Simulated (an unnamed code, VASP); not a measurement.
## SiO2 in VASP and in the unnamed code

INCAR

```
SYSTEM = SiO2
ALGO = Normal
EDIFF = 1E-6
ENCUT = 600
GGA = PE
GGA_COMPAT = .FALSE.
ISIF = 2
ISMEAR = 0
IVDW = 12
LASPH = .TRUE.
LCHARG = .TRUE.
LELF = .TRUE.
LREAL = .FALSE.
LVHAR = .TRUE.
LWAVE = .FALSE.
NBANDS = 34
NELM = 120
PREC = Accurate
SIGMA = 0.05
```

The input KPOINTS:

```
k-points
0
G
  6 6 4
  0 0 0
```

Contents of POSCAR:

```
SiO2
1.0
    4.6716075778     -0.4917481661      0.0000000000
   -2.7616701930      4.2916049219      0.0000000000
    0.0000000000      0.0000000000      5.4226224950
Si O
3 6
Direct
    0.4662493943      0.0000000000      0.6666666667
    0.0000000000      0.4662493943      0.3333333333
    0.5337506057      0.5337506057      0.0000000000
    0.2737061067      0.4101938265      0.2200185250
    0.5898061735      0.8635122802      0.8866851916
    0.1364877198      0.7262938933      0.5533518583
    0.4101938265      0.2737061067      0.7799814750
    0.8635122802      0.5898061735      0.1133148084
    0.7262938933      0.1364877198      0.4466481417
```

Input for the unnamed code:

```yaml
crystal:
  lattice:
    - [4.6716075778, -0.4917481661, 0.0]
    - [-2.761670193, 4.2916049219, 0.0]
    - [0.0, 0.0, 5.422622495]
  atoms:
    - { symbol: Si, position: [0.4662493943, 0.0, 0.6666666667] }
    - { symbol: Si, position: [0.0, 0.4662493943, 0.3333333333] }
    - { symbol: Si, position: [0.5337506057, 0.5337506057, 0.0] }
    - { symbol: O, position: [0.2737061067, 0.4101938265, 0.220018525] }
    - { symbol: O, position: [0.5898061735, 0.8635122802, 0.8866851916] }
    - { symbol: O, position: [0.1364877198, 0.7262938933, 0.5533518583] }
    - { symbol: O, position: [0.4101938265, 0.2737061067, 0.779981475] }
    - { symbol: O, position: [0.8635122802, 0.5898061735, 0.1133148084] }
    - { symbol: O, position: [0.7262938933, 0.1364877198, 0.4466481417] }
basis:
  ecutwfc: 520.0
kpoints:
  mp_grid: { grid: [6, 6, 4] }
hamiltonian:
  xc: pbe
  pseudopotentials: { kind: paw, paw: { folder: soft_1 } }
  dispersion: d3bj
scf:
  occupations: { method: gaussian, width: 0.05 }
output:
  forces: true
  stress: true
  eigenvalues: true
```

Change from the starting cell: engineering shear strain xy -0.2000, equal normal strain along x and y -0.0500.

Alike in both runs: task single point; functional PBE; dispersion D3(BJ); k mesh 6 × 6 × 4; occupations gaussian, width 0.05 eV; no spin polarisation.

```csv
,VASP,unnamed code
version,VASP 6.6.1,unnamed code
potentials or method,"VASP PAW PBE potentials, release 64 (Si, O)","scalar-relativistic, plane waves, PAW"
plane-wave cutoff (eV),600,520
valence electrons in the cell,48,48
```

```csv
,VASP,unnamed code,unnamed code less VASP
gap on the k mesh at the Fermi level (eV),5.97,5.98,0.000
least direct gap on the mesh (eV),6.29,6.29,-0.006
pressure (GPa),29.5,29.8,+0.29
"traceless stress, the component that is largest in VASP (GPa)",31.65,31.59,-0.061
rms of the force components (eV/Å),3.774,3.786,+0.0113
```

Atom by atom the forces differ by 0.025 eV/Å (rms over components). Both programs put the cell under a high pressure, so it lies far from rest at this level.

How long it took:

- unnamed code: 41 s of wall time on 2 threads of an Arm Neoverse N1, started by `dft run input.yaml --threads 2 --pin off --max-ram 4096MiB --backend cpu --events-out ev --progress --plain --runs-dir out`.

Each run was timed once on a shared host, so it is rough. A time includes anything else that the run computed. The unnamed code was a development build.
